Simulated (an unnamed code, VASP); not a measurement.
# Two plane-wave programs on RuS2

```
Ru S
1.0
     1.81455    1.04763    5.48607
    -1.81455    1.04763    5.48607
     0.00000   -2.09526    5.48607
Ru S
1 2
Direct
  0.00000 0.00000 0.00000
  0.25200 0.25200 0.25200
  0.74800 0.74800 0.74800
```

Alike in both runs: task single point; functional LDA; k mesh 6 × 6 × 6; occupations gaussian, width 0.05 eV; collinear spin; Hubbard terms Ru d U = 1.0 eV.

```csv
,VASP,unnamed code
version,VASP 6.6.1,unnamed code
potentials or method,"VASP PAW LDA potentials, release 64 (Ru_pv, S)","scalar-relativistic, plane waves, PAW"
plane-wave cutoff (eV),520,420
valence electrons in the cell,26,28
```

```tsv
	VASP	unnamed code	unnamed code less VASP
gap on the k mesh at the Fermi level (eV)	none	none	-
pressure (GPa)	-18.1	-18.2	-0.16
traceless stress, the component that is largest in VASP (GPa)	5.14	5.06	-0.084
rms of the force components (eV/Å)	0.778	0.794	+0.0158
net moment per atom (μB)	0.41	0.40	-0.001
size of the moment on the site where the two differ most (μB)	0.94	0.83	-0.109
```

LDA's correlation is that of Perdew and Zunger in VASP and of Perdew and Wang (1992) in the unnamed code. Site moments also hang on the region over which each program counts them. The programs project onto different local orbitals, so the same U acts differently, and such runs can settle in different states. Atom by atom the forces differ by 0.016 eV/Å (rms over components). A gap of «none» marks a metal or a gap that the smearing closes. VASP's potentials hold 26 valence electrons a cell and the unnamed code's 28, so a difference there can come from the potentials and not from the codes. The unnamed code's warnings: filled band counts differ across k points, specified occupation not kept, symmetry narrowed by occupation matrices.

Cost of the runs:

|  | VASP | unnamed code |
| --- | --- | --- |
| wall time | not given | 15 s |
| run on | 1 core | 2 threads |
| processor | AMD EPYC 7R43 (Zen 3) | Arm Neoverse V2 |
| launch command | `mpirun -np 1 vasp_std > vasp.out` | `dft run input.yaml --threads 2 --pin off --max-ram 3072MiB --backend cpu --events-out ev --progress --plain --runs-dir out` |

Each run was timed once on a shared host, so it is rough. A time includes anything else that the run computed. The unnamed code was a development build. These times show the scale of the cost.
